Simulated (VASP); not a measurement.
# Al16O23 (a cell with a defect) in VASP: single point with PBEsol

Aim: the single point of Al16O23 (a cell with a defect) with PBEsol.

All numbers are computed with VASP 6.6.1; they aren't measurements. Logs are shortened: lines on timing, memory, paths and dates and some standing lists are left out, and cuts for length are marked.

### Step 1. The cell of the first run

The cell holds a defect, 39 atoms: a = 6.988 Å, b = 6.988 Å, c = 6.988 Å, α = 85.73°, β = 85.73°, γ = 85.73°.

### Step 2. Single point, PBEsol

The input, INCAR:

```
SYSTEM = Al16O23
PREC = Accurate
ENCUT = 520
EDIFF = 1E-7
ISMEAR = 0
SIGMA = 0.05
LREAL = Auto
LASPH = .True.
NELM = 80
ALGO = Normal
ISIF = 2
LWAVE = .False.
LCHARG = .False.
GGA = PS
NELECT = 184.0
NBANDS = 118
```

The input, KPOINTS:

```
Automatic mesh
0
Gamma
  2 2 2
  0 0 0
```

The input, POSCAR:

```
Al16O23
1.0
   -4.7537000000     -2.7445500000      4.3241670000
    4.7537000000     -2.7445500000      4.3241670000
    0.0000000000      5.4891000000      4.3241670000
Al O
16 23
Direct
    0.3533385080      0.3542336002      0.3596558688
    0.1397804825      0.1471766161      0.1650932038
    0.6570970870      0.6414391784      0.6426956527
    0.8505674444      0.8542698236      0.8484489487
    0.8349474406      0.8640904239      0.3312377932
    0.6431563629      0.6437800875      0.1389071861
    0.1459193097      0.1502839099      0.6525952426
    0.3591227946      0.3408364071      0.8576446097
    0.8529212609      0.3470292189      0.8529575138
    0.6532075133      0.1490574828      0.6453643393
    0.1447909117      0.6338369180      0.1358659908
    0.3698415596      0.8616370031      0.3578226830
    0.3654449576      0.8489020542      0.8262057698
    0.1535407663      0.6315183416      0.6796070348
    0.6448005075      0.1572707938      0.1432700789
    0.8469230403      0.3551843946      0.3545433605
    0.5985066651      0.4020174041      0.7496495480
    0.7611877870      0.6058548884      0.3981643575
    0.3993499787      0.7412899412      0.5900844022
    0.4006541211      0.5973320772      0.2530806545
    0.2492196002      0.4035109943      0.6046294936
    0.5964307575      0.2553282479      0.4048235919
    0.1035310598      0.8951302352      0.7490397073
    0.2552466697      0.1021204732      0.4146677947
    0.9042415966      0.2506574411      0.5982571193
    0.8921961486      0.1066137601      0.2515076670
    0.7562140112      0.9014438322      0.5873558205
    0.1775453690      0.8735213456      0.2001687256
    0.0942516657      0.4083259658      0.2610665571
    0.2636885608      0.5972981702      0.9073788294
    0.8974148689      0.7434385978      0.0911286699
    0.9066352384      0.5953181591      0.7478443091
    0.7457945683      0.4036968339      0.0937894424
    0.0989454432      0.2438864366      0.9108949073
    0.5938592408      0.9074450792      0.2350455943
    0.7506698137      0.0961335578      0.9007517067
    0.3953671547      0.2398552377      0.1023289095
    0.4060361412      0.0937802142      0.7528582059
    0.5969570955      0.7511258482      0.8945362706
```

Potentials or basis: VASP PAW PBE potentials, release 64 (Al, O).

Started as:

```console
> cat potpaw_PBE.64/Al/POTCAR potpaw_PBE.64/O/POTCAR > POTCAR
> mpirun -np 1 vasp_std > vasp.out
```

OUTCAR:

```text
SYSTEM = Al16O23
   PREC = Accurate
   ENCUT = 520
   EDIFF = 1E-7
   ISMEAR = 0
   LREAL = Auto
   LASPH = .True.
   NELM = 80
   ISIF = 2
   GGA = PS
   NELECT = 184.0

 ion  position               nearest neighbor table
   1  0.353  0.354  0.360-  22 1.83  20 1.85  21 1.86  24 1.94  29 1.98  37 2.01   2 2.66   7 2.78
                            15 2.79  11 2.80  10 3.19   6 3.20  14 3.24
   2  0.140  0.147  0.165-  26 1.82  34 1.89  28 1.91  37 1.95  24 1.97  29 1.99   1 2.66  16 2.74
                            12 2.80   8 2.86   5 3.12   9 3.24
   3  0.657  0.641  0.643-  18 1.83  17 1.84  19 1.93  32 1.94  39 1.98  27 1.99   4 2.65  13 2.71
                             9 2.77   5 2.84  16 3.10  12 3.17   8 3.27
   4  0.851  0.854  0.848-  36 1.83  31 1.85  23 1.88  39 1.96  27 1.98  32 1.99   3 2.65  10 2.76
                            14 2.78   6 2.80   7 3.19  11 3.21  15 3.25
   5  0.835  0.864  0.331-  26 1.81  35 1.86  27 1.86  18 1.93  31 1.94  28 2.50   6 2.62  15 2.67
                             3 2.84  11 2.92   2 3.12  10 3.20  12 3.24
   6  0.643  0.644  0.139-  33 1.82  39 1.85  20 1.86  31 1.95  35 2.00  18 2.04   5 2.62  12 2.79
                            16 2.79   4 2.80   9 3.19   1 3.20  13 3.22
   7  0.146  0.150  0.653-  24 1.82  25 1.84  23 1.89  21 1.96  34 1.96  38 2.00   8 2.63   9 2.74
                            13 2.77   1 2.78   4 3.19  12 3.23  16 3.24
   8  0.359  0.341  0.858-  37 1.83  17 1.85  30 1.91  38 1.92  21 1.99  34 1.99   7 2.63  14 2.68
                            10 2.77   2 2.86  15 3.07  11 3.15   3 3.27
   9  0.853  0.347  0.853-  33 1.85  34 1.87  32 1.89  36 1.94  25 1.95  17 1.97  10 2.62  15 2.73
                             7 2.74   3 2.77  14 3.12   6 3.19   2 3.24
  10  0.653  0.149  0.645-  22 1.84  27 1.88  38 1.89  25 1.94  36 1.96  17 1.96   9 2.62  16 2.74
                             4 2.76   8 2.77  13 3.15   1 3.19   5 3.20
  11  0.145  0.634  0.136-  30 1.77  29 1.79  28 1.80  31 1.88  20 2.01   1 2.80   5 2.92  12 2.92
                            13 2.95   8 3.15  16 3.19  14 3.19   4 3.21
  12  0.370  0.862  0.358-  35 1.77  19 1.79  28 1.79  24 1.86  20 2.03   6 2.79   2 2.80  11 2.92
                            14 3.04  15 3.15   3 3.17   7 3.23   5 3.24  13 3.27
  13  0.365  0.849  0.826-  38 1.79  39 1.79  19 1.86  23 1.94  30 1.97  14 2.52   3 2.71   7 2.77
                            11 2.95  10 3.15   6 3.22  12 3.27
  14  0.154  0.632  0.680-  21 1.78  32 1.79  30 1.81  23 1.94  19 1.97  13 2.52   8 2.68   4 2.78
                            12 3.04   9 3.12  11 3.19   1 3.24
  15  0.645  0.157  0.143-  37 1.83  36 1.86  35 1.86  33 1.91  26 1.94  22 2.00  16 2.64   5 2.67
                             9 2.73   1 2.79   8 3.07  12 3.15   4 3.25
  16  0.847  0.355  0.355-  18 1.85  29 1.86  25 1.86  26 1.93  22 1.93  33 2.00  15 2.64  10 2.74
                             2 2.74   6 2.79   3 3.10  11 3.19   7 3.24
  17  0.599  0.402  0.750-   3 1.84   8 1.85  10 1.96   9 1.97
  18  0.761  0.606  0.398-   3 1.83  16 1.85   5 1.93   6 2.04
  19  0.399  0.741  0.590-  12 1.79  13 1.86   3 1.93  14 1.97
  20  0.401  0.597  0.253-   1 1.85   6 1.86  11 2.01  12 2.03
  21  0.249  0.404  0.605-  14 1.78   1 1.86   7 1.96   8 1.99
  22  0.596  0.255  0.405-   1 1.83  10 1.84  16 1.93  15 2.00
[... 15 lines left out ...]
  38  0.406  0.094  0.753-  13 1.79  10 1.89   8 1.92   7 2.00
  39  0.597  0.751  0.895-  13 1.79   6 1.85   4 1.96   3 1.98

  LATTYP: Found a trigonal (rhomboedric) cell.
 ALAT       =     6.9877492123
 COS(alpha) =     0.0744094229

  Lattice vectors:

 A1 = (  -4.7537000000,  -2.7445500000,   4.3241670000)
 A2 = (   4.7537000000,  -2.7445500000,   4.3241670000)
 A3 = (   0.0000000000,   5.4891000000,   4.3241670000)

Analysis of symmetry for initial positions (statically):
=====================================================================
 Subroutine PRICEL returns:
 Original cell was already a primitive cell.

 Routine SETGRP: Setting up the symmetry group for a
 trigonal (rhombohedral) supercell.

 Subroutine GETGRP returns: Found  1 space group operations
 (whereof  1 operations were pure point group operations)
 out of a pool of 12 trial point group operations.

The static configuration has the point symmetry C_1 .

Analysis of symmetry for dynamics (positions and initial velocities):
=====================================================================
 Subroutine PRICEL returns:
 Original cell was already a primitive cell.

 Routine SETGRP: Setting up the symmetry group for a
 trigonal (rhombohedral) supercell.

 Subroutine GETGRP returns: Found  1 space group operations
 (whereof  1 operations were pure point group operations)
 out of a pool of 12 trial point group operations.

The dynamic configuration has the point symmetry C_1 .

 Subroutine INISYM returns: Found  1 space group operations
 (whereof  1 operations are pure point group operations),
 and found     1 'primitive' translations

----------------------------------------------------------------------------------------

[... 96 lines left out ...]

 KPOINTS: Automatic mesh

Automatic generation of k-mesh.
 Grid dimensions read from file:
 generate k-points for:    2    2    2

 Generating k-lattice:

  Cartesian coordinates                     Fractional coordinates (reciprocal lattice)
    -0.052590614 -0.030363205  0.038543069     0.500000000 -0.000000000  0.000000000
     0.052590614 -0.030363205  0.038543069    -0.000000000  0.500000000  0.000000000
     0.000000000  0.060726409  0.038543069     0.000000000  0.000000000  0.500000000

  Length of vectors
     0.071925413  0.071925413  0.071925412

  Shift w.r.t. Gamma in fractional coordinates (k-lattice)
     0.000000000  0.000000000  0.000000000

 Subroutine IBZKPT returns following result:
 ===========================================

 Found      8 irreducible k-points:

 Following reciprocal coordinates:
            Coordinates               Weight
  0.000000  0.000000  0.000000      1.000000
  0.500000 -0.000000  0.000000      1.000000
 -0.000000  0.500000  0.000000      1.000000
  0.000000  0.000000  0.500000      1.000000
  0.500000  0.500000  0.000000      1.000000
  0.500000  0.000000  0.500000      1.000000
  0.000000  0.500000  0.500000      1.000000
  0.500000  0.500000  0.500000      1.000000
   k-points           NKPTS =      8   k-points in BZ     NKDIM =      8   number of bands    NBANDS=    118
   number of dos      NEDOS =    301   number of ions     NIONS =     39
   total plane-waves  NPLWV = 157464
   dimension x,y,z NGX =    54 NGY =   54 NGZ =   54
   dimension x,y,z NGXF=   108 NGYF=  108 NGZF=  108
   ions per type =              16  23
   NGX,Y,Z   is equivalent  to a cutoff of  12.85, 12.85, 12.85 a.u.
   NGXF,Y,Z  is equivalent  to a cutoff of  25.69, 25.69, 25.69 a.u.
 SYSTEM =  Al16O23
   PREC   = accura    normal or accurate (medium, high low for compatibility)
   ISTART =      0    job   : 0-new  1-cont  2-samecut
   ICHARG =      2    charge: 1-file 2-atom 10-const
   ISPIN  =      1    spin polarized calculation?
   LNONCOLLINEAR =      F non collinear calculations
   LSORBIT =      F    spin-orbit coupling
   LASPH  =      T    aspherical Exc in radial PAW
   ENCUT  =  520.0 eV  38.22 Ry    6.18 a.u.  12.99 12.99 12.99*2*pi/ulx,y,z
   NELM   =     80;   NELMIN=  2; NELMDL= -5     # of ELM steps
   EDIFF  = 0.1E-06   stopping-criterion for ELM
   LREAL  =      T    real-space projection
   EDIFFG = 0.1E-05   stopping-criterion for IOM
   NSW    =      0    number of steps for IOM
   IBRION =     -1    ionic relax: 0-MD 1-quasi-New 2-CG
   NFREE  =      0    steps in history (QN), initial steepest desc. (CG)
   ISIF   =      2    stress and relaxation
   ISYM   =      2    0-nonsym 1-usesym 2-fastsym
   POTIM  = 0.5000    time-step for ionic-motion
   TEBEG  =    0.0;   TEEND  =   0.0 temperature during run
   PSTRESS=    0.0 pullay stress
   NELECT =     184.0000    total number of electrons
   NUPDOWN=      -1.0000    fix difference up-down
   EMIN   =  10.00;   EMAX   =-10.00  energy-range for DOS
   EFERMI =   0.00;   METHOD = LEGACY
   ISMEAR =     0;   SIGMA  =   0.05  broadening in eV -4-tet -1-fermi 0-gaus
   EFERMI_NEDOS =   21; number of points for ismear=-14 and -15
   IALGO  =     38    algorithm
   IMIX   =      4    mixing-type and parameters
     AMIX     =   0.40;   BMIX     =  1.00
     AMIX_MAG =   1.60;   BMIX_MAG =  1.00
  volume/ion in A,a.u.               =       8.68        58.57
  Fermi-wavevector in a.u.,A,eV,Ry     =   1.336068  2.524802 24.287457  1.785078
  Thomas-Fermi vector in A             =   2.464723
   LORBIT       =      0    0 simple, 1 ext, 2 COOP (PROOUT), +10 PAW based schemes
   GGA     = PS    functional components
   LHFCALC =     F    Hartree Fock is set to
   AEXX    =    0.0000 exact exchange contribution
   IVDW    =     0    specifies the selected vdW correction
   LEPSILON=     F    determine dielectric tensor
   LRPA    =     F    only Hartree local field effects (RPA)
 non-spin polarized calculation
 Gauss-broadening in eV      SIGMA  =   0.05
  energy-cutoff  :      520.00
  volume of cell :      338.50
 maximum number of plane-waves:      9142
 NGX is ok and might be reduce to    54

 number of electron     183.9999988 magnetization

 Free energy of the ion-electron system (eV)
  ---------------------------------------------------
  ext. energy  EPLUGINS =         0.00000000
  ---------------------------------------------------
  free energy    TOTEN  =      -319.21707579 eV

  energy without entropy =     -319.21707579  energy(sigma->0) =     -319.21707579

 E-fermi :   6.2057     XC(G=0): -11.7313

 val. band max:        5.9832384376   @ k =   0.0000   0.0000   0.0000
 cond. band min:       9.6388472813   @ k =   0.0000   0.0000   0.0000
 fundamental gap:      3.6556088437
 Fermi energy:         6.2056839548

 k-point     1 :       0.0000    0.0000    0.0000
  band No.  band energies     occupation
      1     -13.2930      2.00000
      2     -12.4103      2.00000
      3     -12.1001      2.00000
      4     -11.9990      2.00000
      5     -11.6771      2.00000
      6     -11.4642      2.00000
[... 845 lines left out ...]
    103      15.5626      0.00000
    104      15.6540      0.00000
 [bands above 104 left out]

------------------------ aborting loop because EDIFF is reached ----------------------------------------

  FORCE on cell =-STRESS in cart. coord.  units (eV):
  Direction    XX          YY          ZZ          XY          YZ          ZX
  --------------------------------------------------------------------------------------
  -------------------------------------------------------------------------------------
  Total       -6.3305164    -12.9880216    -10.8243452      0.9674704      5.1160520     -0.9670768
  in kB      -29.9635380    -61.4747763    -51.2336844      4.5792213     24.2152471     -4.5773582
  external PRESSURE =     -47.5573329 kB  Pullay stress =       0.0000000 kB

 VOLUME and BASIS-vectors are now :
 -----------------------------------------------------------------------------
  energy-cutoff  :      520.00
  volume of cell :      338.50
      direct lattice vectors                 reciprocal lattice vectors
    -4.753700000 -2.744550000  4.324167000    -0.105181227 -0.060726409  0.077086138
     4.753700000 -2.744550000  4.324167000     0.105181227 -0.060726409  0.077086138
     0.000000000  5.489100000  4.324167000     0.000000000  0.121452819  0.077086138

 POSITION                                       TOTAL-FORCE (eV/Angst)
 -----------------------------------------------------------------------------------
      0.00425      0.03222      4.61487        -0.000759      0.031121     -0.028478
      0.03516      0.11865      1.95474        -0.069974     -0.020282     -0.065574
     -0.07443     -0.03608      8.39421         0.032089      0.057090     -0.005905
      0.01760     -0.02179     11.04084        -0.006649      0.032108      0.023727
      0.13854     -2.84490      8.77925         0.126341      0.097752     -0.084893
      0.00296     -2.76959      6.16559         0.000025      0.031571     -0.026126
[... 31 lines left out ...]
     -1.48437      2.76074      5.41677         0.007663      0.019828      0.017611
      0.73287      1.21032      9.69746        -0.018872      0.032231      0.020092
 -----------------------------------------------------------------------------------
    total drift:                                0.017253      0.013377     -0.008753

  FREE ENERGIE OF THE ION-ELECTRON SYSTEM (eV)
  ---------------------------------------------------
  free  energy   TOTEN  =      -319.2170757949 eV

  energy  without entropy=     -319.2170757949  energy(sigma->0) =     -319.21707579
```

Wall time 9.1 min (1 thread of Intel Xeon 8481C, shared host); peak memory 0.49 GiB.

Results:

* Free energy: -319.2171 eV
* Largest force: 0.818 eV/Å

Forces in eV/Å, atoms in the order of the input:
```
Al  -0.001  0.031 -0.028
Al  -0.070 -0.020 -0.066
Al   0.032  0.057 -0.006
Al  -0.007  0.032  0.024
Al   0.126  0.098 -0.085
Al   0.000  0.032 -0.026
Al   0.000  0.026 -0.006
Al   0.005  0.003  0.000
Al  -0.002 -0.001  0.011
Al   0.012  0.020 -0.004
Al  -0.002 -0.044  0.022
Al   0.017 -0.029  0.011
Al   0.036  0.113  0.038
Al  -0.011  0.005  0.009
Al   0.006 -0.002 -0.001
Al  -0.029  0.001  0.018
O   -0.001  0.016  0.002
O    0.013  0.039 -0.011
O    0.040  0.002  0.009
O    0.003  0.072  0.015
O   -0.018  0.004 -0.022
O   -0.005  0.013 -0.013
O    0.027  0.017 -0.020
O   -0.006  0.053 -0.034
O    0.002  0.010  0.001
O   -0.049  0.047  0.011
O    0.011  0.036  0.006
O   -0.094 -0.813  0.008
O    0.004 -0.002  0.003
O   -0.042  0.017 -0.016
O   -0.013  0.069  0.065
O    0.015  0.024  0.006
O   -0.017  0.013  0.014
O    0.009 -0.004 -0.010
O    0.007 -0.010 -0.002
O   -0.007  0.019  0.006
O    0.018  0.006  0.032
O    0.008  0.020  0.018
O   -0.019  0.032  0.020
```

Levels at points of the mesh, in eV from the Fermi level:
| k point | band 88 | band 89 | band 90 | band 91 | band 92 | band 93 | band 94 | band 95 | band 96 | band 97 |
| --- | --- | --- | --- | --- | --- | --- | --- | --- | --- | --- |
| (0.00, 0.00, 0.00) | -0.58 | -0.48 | -0.35 | -0.30 | -0.22 | 3.43 | 5.98 | 7.09 | 7.28 | 8.13 |
| (0.50, 0.00, 0.00) | -0.68 | -0.62 | -0.55 | -0.43 | -0.36 | 3.91 | 5.98 | 6.77 | 7.77 | 7.97 |
| (0.00, 0.50, 0.00) | -0.70 | -0.60 | -0.57 | -0.42 | -0.33 | 3.82 | 6.03 | 7.22 | 7.30 | 8.03 |
| (0.00, 0.00, 0.50) | -0.64 | -0.57 | -0.52 | -0.42 | -0.23 | 4.06 | 5.60 | 7.29 | 7.68 | 7.91 |
| (0.50, 0.50, 0.00) | -0.66 | -0.56 | -0.46 | -0.42 | -0.30 | 4.01 | 6.01 | 6.98 | 7.88 | 7.97 |
| (0.50, 0.00, 0.50) | -0.62 | -0.57 | -0.50 | -0.43 | -0.36 | 4.17 | 5.84 | 7.05 | 7.85 | 8.29 |
| (0.00, 0.50, 0.50) | -0.61 | -0.57 | -0.52 | -0.43 | -0.40 | 4.10 | 5.88 | 7.22 | 7.75 | 7.97 |
| (0.50, 0.50, 0.50) | -0.56 | -0.48 | -0.46 | -0.39 | -0.27 | 4.14 | 5.99 | 7.08 | 7.90 | 8.16 |

Caveat: the k points lie up to 0.45 Å⁻¹ apart; the cell carries a net charge on a neutralising background, which shifts energy and pressure; the cell is charged against a uniform background, so pressure and absolute levels hang on convention; the PAW data sets were made with another functional, which shifts forces and pressure a little.
